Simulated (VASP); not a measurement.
# BeTe in VASP: notebook

Aim: see how the results for BeTe move with the level of theory and the settings. Levels: PBE, r2SCAN. Tasks: single point.

All numbers are computed with VASP 6.6.1; they aren't measurements. Logs are shortened: lines on timing, memory, paths and dates and some standing lists are left out, and cuts for length are marked.

## (1) The cell of the first run

Symmetry: I-4m2, No. 119, tetragonal system. Conventional cell: a = 4.000 Å, b = 4.000 Å, c = 5.868 Å, α = 90.00°, β = 90.00°, γ = 90.00°. Within 3.3 Å of Be (site symmetry -4m2) lie 4 Te at 2.48 Å. Te (site symmetry -4m2) has 4 Be at 2.48 Å within 3.3 Å.

## (2) Single point, PBE (uniaxial y strain +3.7%)

The input, INCAR:

```
ALGO = Normal
EDIFF = 1E-6
ENCUT = 520
GGA = PE
ISIF = 2
ISMEAR = -1
LASPH = True
LCHARG = True
LELF = True
LREAL = False
LVHAR = True
LWAVE = False
NBANDS = 11
NELM = 100
PREC = Accurate
SIGMA = 0.02
```

The input, KPOINTS:

```
k-points
0
Gamma
  8 8 8
```

The input, POSCAR:

```
BeTe
1.0
    0.0000000000      2.9341305093      2.8286228760
    2.8286228760      0.0000000000      2.8286228760
    2.8286228760      2.9341305093      0.0000000000
Be Te
1 1
Direct
    0.0000000000      0.0000000000      0.0000000000
    0.2500000000      0.2500000000      0.2500000000
```

Potentials or basis: VASP PAW PBE potentials, release 64 (Be, Te).

On the command line:

```
> cat potpaw_PBE.64/Be/POTCAR potpaw_PBE.64/Te/POTCAR > POTCAR
> mpirun -np 1 vasp_std > vasp.out
```

OUTCAR:

```text
EDIFF = 1E-6
   ENCUT = 520
   GGA = PE
   ISIF = 2
   ISMEAR = -1
   LASPH = True
   LREAL = False
   NELM = 100
   PREC = Accurate

 ion  position               nearest neighbor table
   1  0.000  0.000  0.000-   2 2.48   2 2.48   2 2.48   2 2.48
   2  0.250  0.250  0.250-   1 2.48   1 2.48   1 2.48   1 2.48

  LATTYP: Found a body centered tetragonal cell.
 ALAT       =     4.0002768341
 C/A-ratio  =     1.4669637283

  Lattice vectors:

 A1 = (   0.0000000000,  -2.9341305093,   2.8286228760)
 A2 = (   0.0000000000,  -2.9341305093,  -2.8286228760)
 A3 = (   2.8286228760,   2.9341305093,   0.0000000000)

Analysis of symmetry for initial positions (statically):
=====================================================================
 Subroutine PRICEL returns:
 Original cell was already a primitive cell.

 Routine SETGRP: Setting up the symmetry group for a
 body centered tetragonal supercell.

 Subroutine GETGRP returns: Found  8 space group operations
 (whereof  8 operations were pure point group operations)
 out of a pool of 16 trial point group operations.

The static configuration has the point symmetry D_2d.

Analysis of symmetry for dynamics (positions and initial velocities):
=====================================================================
 Subroutine PRICEL returns:
 Original cell was already a primitive cell.

 Routine SETGRP: Setting up the symmetry group for a
 body centered tetragonal supercell.

 Subroutine GETGRP returns: Found  8 space group operations
 (whereof  8 operations were pure point group operations)
 out of a pool of 16 trial point group operations.

The dynamic configuration has the point symmetry D_2d.

 Subroutine INISYM returns: Found  8 space group operations
 (whereof  8 operations are pure point group operations),
 and found     1 'primitive' translations

----------------------------------------------------------------------------------------

                                     Primitive cell

  volume of cell :      46.9526

  direct lattice vectors                    reciprocal lattice vectors
     0.000000000  2.934130509  2.828622876    -0.176764462  0.170408235  0.176764462
     2.828622876  0.000000000  2.828622876     0.176764462 -0.170408235  0.176764462
     2.828622876  2.934130509  0.000000000     0.176764462  0.170408235 -0.176764462

  length of vectors
     4.075564896  4.000276834  4.075564896     0.302539776  0.302539776  0.302539776

  position of ions in fractional coordinates (direct lattice)
     0.000000000  0.000000000  0.000000000
     0.250000000  0.250000000  0.250000000

  ion indices of the primitive-cell ions
   primitive index   ion index
                 1           1
                 2           2

----------------------------------------------------------------------------------------

 KPOINTS: k-points

Automatic generation of k-mesh.
 Grid dimensions read from file:
 generate k-points for:    8    8    8

 Generating k-lattice:

  Cartesian coordinates                     Fractional coordinates (reciprocal lattice)
    -0.022095558  0.021301029  0.022095558     0.125000000  0.000000000  0.000000000
     0.022095558 -0.021301029  0.022095558     0.000000000  0.125000000  0.000000000
     0.022095558  0.021301029 -0.022095558     0.000000000  0.000000000  0.125000000

  Length of vectors
     0.037817472  0.037817472  0.037817472

  Shift w.r.t. Gamma in fractional coordinates (k-lattice)
     0.000000000  0.000000000  0.000000000

 Subroutine IBZKPT returns following result:
 ===========================================

 Found     59 irreducible k-points:

 Following reciprocal coordinates:
            Coordinates               Weight
  0.000000  0.000000  0.000000      1.000000
  0.125000  0.000000 -0.000000      8.000000
  0.250000  0.000000 -0.000000      8.000000
  0.375000  0.000000  0.000000      8.000000
  0.500000  0.000000 -0.000000      4.000000
  0.125000  0.125000  0.000000      4.000000
[... 16 lines left out ...]
  0.250000  0.000000  0.125000      8.000000
  0.375000  0.000000  0.125000      8.000000
 [... further k-points ...]
   k-points           NKPTS =     59   k-points in BZ     NKDIM =     59   number of bands    NBANDS=     11
   number of dos      NEDOS =    301   number of ions     NIONS =      2
   total plane-waves  NPLWV =  27000
   dimension x,y,z NGX =    30 NGY =   30 NGZ =   30
   dimension x,y,z NGXF=    60 NGYF=   60 NGZF=   60
   ions per type =               1   1
   NGX,Y,Z   is equivalent  to a cutoff of  12.24, 12.47, 12.24 a.u.
   NGXF,Y,Z  is equivalent  to a cutoff of  24.47, 24.94, 24.47 a.u.
 SYSTEM =  unknown system
   PREC   = accura    normal or accurate (medium, high low for compatibility)
   ISTART =      0    job   : 0-new  1-cont  2-samecut
   ICHARG =      2    charge: 1-file 2-atom 10-const
   ISPIN  =      1    spin polarized calculation?
   LNONCOLLINEAR =      F non collinear calculations
   LSORBIT =      F    spin-orbit coupling
   LASPH  =      T    aspherical Exc in radial PAW
   ENCUT  =  520.0 eV  38.22 Ry    6.18 a.u.   7.58  7.44  7.58*2*pi/ulx,y,z
   NELM   =    100;   NELMIN=  2; NELMDL= -5     # of ELM steps
   EDIFF  = 0.1E-05   stopping-criterion for ELM
   LREAL  =      F    real-space projection
   EDIFFG = 0.1E-04   stopping-criterion for IOM
   NSW    =      0    number of steps for IOM
   IBRION =     -1    ionic relax: 0-MD 1-quasi-New 2-CG
   NFREE  =      0    steps in history (QN), initial steepest desc. (CG)
   ISIF   =      2    stress and relaxation
   ISYM   =      2    0-nonsym 1-usesym 2-fastsym
   POTIM  = 0.5000    time-step for ionic-motion
   TEBEG  =    0.0;   TEEND  =   0.0 temperature during run
   PSTRESS=    0.0 pullay stress
   NELECT =       8.0000    total number of electrons
   NUPDOWN=      -1.0000    fix difference up-down
   EMIN   =  10.00;   EMAX   =-10.00  energy-range for DOS
   EFERMI =   0.00;   METHOD = LEGACY
   ISMEAR =    -1;   SIGMA  =   0.02  broadening in eV -4-tet -1-fermi 0-gaus
   EFERMI_NEDOS =   21; number of points for ismear=-14 and -15
   IALGO  =     38    algorithm
   IMIX   =      4    mixing-type and parameters
     AMIX     =   0.40;   BMIX     =  1.00
     AMIX_MAG =   1.60;   BMIX_MAG =  1.00
  volume/ion in A,a.u.               =      23.48       158.43
  Fermi-wavevector in a.u.,A,eV,Ry     =   0.907580  1.715078 11.207142  0.823702
  Thomas-Fermi vector in A             =   2.031404
   LORBIT       =      0    0 simple, 1 ext, 2 COOP (PROOUT), +10 PAW based schemes
   GGA     = PE    functional components
   LHFCALC =     F    Hartree Fock is set to
   AEXX    =    0.0000 exact exchange contribution
   IVDW    =     0    specifies the selected vdW correction
   LEPSILON=     F    determine dielectric tensor
   LRPA    =     F    only Hartree local field effects (RPA)
 non-spin polarized calculation
  energy-cutoff  :      520.00
  volume of cell :       46.95
 maximum number of plane-waves:      1287
   NGX = 15   NGY = 15   NGZ = 15

 number of electron       8.0000000 magnetization

 Free energy of the ion-electron system (eV)
  ---------------------------------------------------
  ext. energy  EPLUGINS =         0.00000000
  ---------------------------------------------------
  free energy    TOTEN  =        -7.60913548 eV

  energy without entropy =       -7.60913548  energy(sigma->0) =       -7.60913548

 E-fermi :   5.0043     XC(G=0):  -8.8582

 val. band max:        4.6173571860   @ k =   0.0000   0.0000   0.0000
 cond. band min:       6.5673294316   @ k =   0.5000   0.5000   0.0000
 fundamental gap:      1.9499722456
 Fermi energy:         5.0042951533

 k-point     1 :       0.0000    0.0000    0.0000
  band No.  band energies     occupation
      1      -7.4260      2.00000
      2       4.4165      2.00000
      3       4.6174      2.00000
      4       4.6174      2.00000
      5       8.0043      0.00000
      6       8.1808      0.00000
      7       8.1808      0.00000
      8       8.2572      0.00000
      9      12.7941      0.00000
     10      14.3115      0.00000
     11      15.0418      0.00000

 k-point     2 :       0.1250    0.0000   -0.0000
  band No.  band energies     occupation
      1      -7.2890      2.00000
      2       3.2940      2.00000
      3       4.2577      2.00000
      4       4.4198      2.00000
      5       7.9759      0.00000
      6       8.5029      0.00000
      7       8.5458      0.00000
      8       9.3931      0.00000
      9      13.2126      0.00000
     10      13.5628      0.00000
     11      14.0687      0.00000

 k-point     3 :       0.2500    0.0000   -0.0000
  band No.  band energies     occupation
      1      -6.9134      2.00000
      2       1.3999      2.00000
      3       3.8168      2.00000
      4       4.0455      2.00000
      5       7.7257      0.00000
      6       9.0166      0.00000
      7       9.0527      0.00000
      8      11.3173      0.00000
      9      13.3254      0.00000
     10      13.6548      0.00000
     11      13.6878      0.00000

 k-point     4 :       0.3750    0.0000    0.0000
  band No.  band energies     occupation
      1      -6.4429      2.00000
      2      -0.0862      2.00000
      3       3.4752      2.00000
      4       3.7555      2.00000
      5       7.5261      0.00000
      6       9.1253      0.00000
      7       9.2642      0.00000
      8      12.3681      0.00000
      9      13.9857      0.00000
     10      14.4808      0.00000
     11      14.6783      0.00000
[... 239 lines left out ...]
 k-point    22 :       0.1250    0.0000    0.1250
  band No.  band energies     occupation
      1      -7.2525      2.00000
      2       3.3554      2.00000
      3       4.0381      2.00000
      4       4.0381      2.00000
      5       7.9123      0.00000
      6       9.0189      0.00000
      7       9.0606      0.00000
      8       9.0606      0.00000
      9      12.3379      0.00000
     10      13.5007      0.00000
     11      15.2667      0.00000

 k-point    23 :       0.2500    0.0000    0.1250
  band No.  band energies     occupation
      1      -6.9629      2.00000
      2       1.9365      2.00000
      3       3.5932      2.00000
      4       3.6104      2.00000
      5       8.0527      0.00000
      6       8.9008      0.00000
      7       9.7907      0.00000
      8      10.2362      0.00000
      9      12.5561      0.00000
     10      14.2003      0.00000
     11      14.8607      0.00000

 k-point    24 :       0.3750    0.0000    0.1250
  band No.  band energies     occupation
      1      -6.5158      2.00000
      2       0.4205      2.00000
      3       3.0483      2.00000
      4       3.3652      2.00000
      5       8.1715      0.00000
      6       8.9536      0.00000
      7      10.0603      0.00000
      8      11.1185      0.00000
      9      14.1983      0.00000
     10      14.2798      0.00000
     11      15.2727      0.00000

 [... further k-points ...]

------------------------ aborting loop because EDIFF is reached ----------------------------------------

  FORCE on cell =-STRESS in cart. coord.  units (eV):
  Direction    XX          YY          ZZ          XY          YZ          ZX
  --------------------------------------------------------------------------------------
  -------------------------------------------------------------------------------------
  Total       -0.2578817     -0.9229727     -0.2578817     -0.0000000     -0.0000000      0.0000000
  in kB       -8.7997761    -31.4948779     -8.7997761     -0.0000000     -0.0000000      0.0000000
  external PRESSURE =     -16.3648100 kB  Pullay stress =       0.0000000 kB

 VOLUME and BASIS-vectors are now :
 -----------------------------------------------------------------------------
  energy-cutoff  :      520.00
  volume of cell :       46.95
      direct lattice vectors                 reciprocal lattice vectors
     0.000000000  2.934130509  2.828622876    -0.176764462  0.170408235  0.176764462
     2.828622876  0.000000000  2.828622876     0.176764462 -0.170408235  0.176764462
     2.828622876  2.934130509  0.000000000     0.176764462  0.170408235 -0.176764462

 POSITION                                       TOTAL-FORCE (eV/Angst)
 -----------------------------------------------------------------------------------
      0.00000      0.00000      0.00000        -0.000000      0.000000     -0.000000
      1.41431      1.46707      1.41431         0.000000      0.000000      0.000000
 -----------------------------------------------------------------------------------
    total drift:                                0.000000      0.000000      0.000000

  FREE ENERGIE OF THE ION-ELECTRON SYSTEM (eV)
  ---------------------------------------------------
  free  energy   TOTEN  =        -7.6091354835 eV

  energy  without entropy=       -7.6091354835  energy(sigma->0) =       -7.60913548
```

It took 28 s on 1 thread of AMD EPYC 7R43 (Zen 3), shared host; peak memory 0.15 GiB.

Results:

```yaml
Free_energy: -7.6091 eV
Pressure: -1.6 GPa
Band_gap_on_the_k_mesh: 1.95 eV, indirect (least direct gap 3.39 eV)
```

Stress tensor (GPa, compression positive):
```
-0.88  0.00  0.00
 0.00 -3.15  0.00
 0.00  0.00 -0.88
```

Levels at points of the mesh, in eV from the valence-band top:
| k point | band 1 | band 2 | band 3 | band 4 | band 5 | band 6 | band 7 | band 8 | band 9 |
| --- | --- | --- | --- | --- | --- | --- | --- | --- | --- |
| (0.00, 0.00, 0.00) | -12.04 | -0.20 | 0.00 | 0.00 | 3.39 | 3.56 | 3.56 | 3.64 | 8.18 |
| (0.50, 0.00, 0.00) | -10.82 | -5.29 | -1.27 | -0.97 | 2.84 | 4.48 | 4.65 | 7.77 | 10.58 |
| (0.50, 0.50, 0.00) | -10.33 | -4.86 | -2.63 | -2.57 | 1.95 | 2.57 | 9.22 | 9.35 | 11.19 |
| (0.50, 0.00, 0.50) | -10.46 | -5.05 | -2.37 | -2.37 | 2.19 | 2.86 | 9.28 | 9.28 | 11.02 |

Caveat: the cell differs from its parent crystal (uniaxial y strain +3.7%); spin-orbit coupling is left out, which moves the levels of the heavy elements. A k mesh can miss the band edges.

(Part 1 of 2 ends here.)
